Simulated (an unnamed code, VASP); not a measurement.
## One calculation of Ti4BeP, two programs

```
Ti Be P
1.0
     4.41818    0.00000    0.00000
     0.00000    4.41818    0.00000
     0.00000    0.00000    6.67550
Ti Be P
4 1 1
Cartesian
  2.2091 0.0000 0.0000
  0.0000 2.2091 0.0000
  0.0000 0.0000 2.3482
  0.0000 0.0000 4.3273
  2.2091 2.2091 3.3378
  0.0000 0.0000 0.0000
```

Alike in both runs: task relaxation of cell and atoms; functional PBE; k mesh 8 × 8 × 6; occupations gaussian, width 0.1 eV; no spin polarisation.

|  | VASP | unnamed code |
| --- | --- | --- |
| version | VASP 6.6.1 | unnamed code |
| potentials or method | VASP PAW PBE potentials, release 64 (Ti_sv, Be, P) | scalar-relativistic, plane waves, PAW |
| plane-wave cutoff (eV) | 600 | 420 |
| valence electrons in the cell | 55 | 55 |

```tsv
	VASP	unnamed code	unnamed code less VASP
gap on the k mesh at the Fermi level, each at its own relaxed structure (eV)	none	none	-
relaxed volume (Å³/atom)	21.73	21.70	-0.034
relaxed length of the cell vector where the two differ most in proportion (Å)	6.697	6.671	-0.0258
```

A gap of «none» marks a metal or a gap that the smearing closes.

Run times:

- unnamed code: 78 s of wall time on 1 thread of an Arm Neoverse V2, started by `dft run input.yaml --threads 1 --pin off --max-ram 2560MiB --backend cpu --events-out ev --progress --plain --runs-dir out`.

Each run was timed once on a shared host, so it is rough. The unnamed code's time covers its whole relaxation, of 4 steps. The unnamed code was a development build.
